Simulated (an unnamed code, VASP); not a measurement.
# Two plane-wave programs on ZrS

```
CELL_PARAMETERS angstrom
0.00000 2.47532 2.47532
2.47532 0.00000 2.47532
2.47532 2.47532 0.00000
ATOMIC_POSITIONS crystal
Zr 0.00000 0.00000 0.00000
S 0.50000 0.50000 0.50000
```

Alike in both runs: task single point; functional PBEsol; k mesh 14 × 14 × 14; occupations gaussian, width 0.1 eV; no spin polarisation.

|  | VASP | unnamed code |
| --- | --- | --- |
| version | VASP 6.6.1 | unnamed code |
| potentials or method | VASP PAW PBE potentials, release 64 (Zr_sv, S), cutoff 520 eV | scalar-relativistic, plane waves, PAW |
| valence electrons in the cell | 18 | 18 |

The unnamed code gave:

```
gap on the k mesh at the Fermi level (eV) : none
pressure (GPa)                            : 25.1
```

Problem. Estimate VASP's values.

Solution. gap on the k mesh at the Fermi level (eV): none; pressure (GPa): 25.4.

VASP's potentials were made for PBE, not for PBEsol. A gap of «none» marks a metal or a gap that the smearing closes.

Run times:

|  | VASP | unnamed code |
| --- | --- | --- |
| wall time | not given | 5.2 s |
| run on | 1 core | 1 thread |
| processor | Intel Xeon Platinum 8559C (Emerald Rapids) | Intel Xeon Platinum 8259CL (Skylake/Cascade Lake) |
| launch command | `mpirun -np 1 vasp_std > vasp.out` | `dft run input.yaml --threads 1 --pin off --max-ram 2560MiB --backend cpu --events-out ev --progress --plain --runs-dir out` |

Each run was timed once on a shared host, so it is rough. A time includes anything else that the run computed. The unnamed code was a development build. These times show the scale of the cost.
